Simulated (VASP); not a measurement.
Here is a VASP 6.6.1 calculation.

Contents of INCAR:

```
SYSTEM = AgI
PREC = Accurate
ENCUT = 500
EDIFF = 1E-6
ISMEAR = -1
SIGMA = 0.08617333262145177
LREAL = .False.
LASPH = .True.
NELM = 120
ALGO = Normal
ISIF = 2
LWAVE = .False.
LCHARG = .False.
GGA = PS
NBANDS = 16
GGA_COMPAT = .False.
```

Contents of KPOINTS:

```
regular mesh
0
Gamma
  6 6 6
  0 0 0
```

File POSCAR:

```
AgI
1.0
    0.0000000000      3.2820957782      3.2820957782
    3.2820957782      0.0000000000      3.2820957782
    3.2820957782      3.2820957782      0.0000000000
Ag I
1 1
Direct
    0.2200000000      0.0780000000      0.1000000000
    0.9700000000      0.8280000000      0.8500000000
```

Potentials or basis: VASP PAW PBE potentials, release 64 (Ag, I).

Command:

```bash
$ cat potpaw_PBE.64/Ag/POTCAR potpaw_PBE.64/I/POTCAR > POTCAR
$ mpirun -np 1 vasp_std > vasp.out
```

(1) Estimate the pressure.

(2) What does it give for the band gap on the k mesh?

## Answers

(1) -1.6 GPa.

(2) 1.21 eV.

Caveat: the PAW data sets were made with another functional, which shifts forces and pressure a little; spin-orbit coupling is left out, which moves the levels of the heavy elements.

Timing: the PBEsol single point behind this (2 atoms in its input) needed 20 s of wall time on one MPI rank of AMD EPYC 7R13 (Zen 3). The host was shared with other jobs, which can slow a run.
